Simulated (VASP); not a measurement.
A run of VASP 6.6.1 is set up as follows.

File INCAR:

```
  PREC = Accurate
  ENCUT = 500
  EDIFF = 1E-6
  ISMEAR = -1
  SIGMA = 0.03
  LREAL = False
  LASPH = True
  NELM = 120
  ALGO = Normal
  ISIF = 2
  LWAVE = False
  LCHARG = False
  GGA = PE
  NBANDS = 12
  GGA_COMPAT = False
```

File KPOINTS:

```
Automatic mesh
0
Gamma
  8 8 8
```

Contents of POSCAR:

```
Ga
1.0
   -1.6879774911      1.6879774911      1.6879774911
    1.6879774911     -1.6879774911      1.6879774911
    1.6879774911      1.6879774911     -1.6879774911
Ga
1
Direct
    0.0000000000      0.0000000000      0.0000000000
```

Potentials or basis: VASP PAW PBE potentials, release 64 (Ga_d).

Launch:

```console
$ cat potpaw_PBE.64/Ga_d/POTCAR > POTCAR
$ mpirun -np 1 vasp_std > vasp.out
```

(1) Estimate the band gap on the k mesh.

(2) What does it give for the pressure?

Results:

(1) zero (an odd number of electrons rules out a gap without spin polarisation).

(2) 0.1 GPa.

Cost: the PBE single point behind this took 3.7 s (wall time) on one MPI rank of Intel Xeon Platinum 8375C (Ice Lake). The host was shared with other jobs.
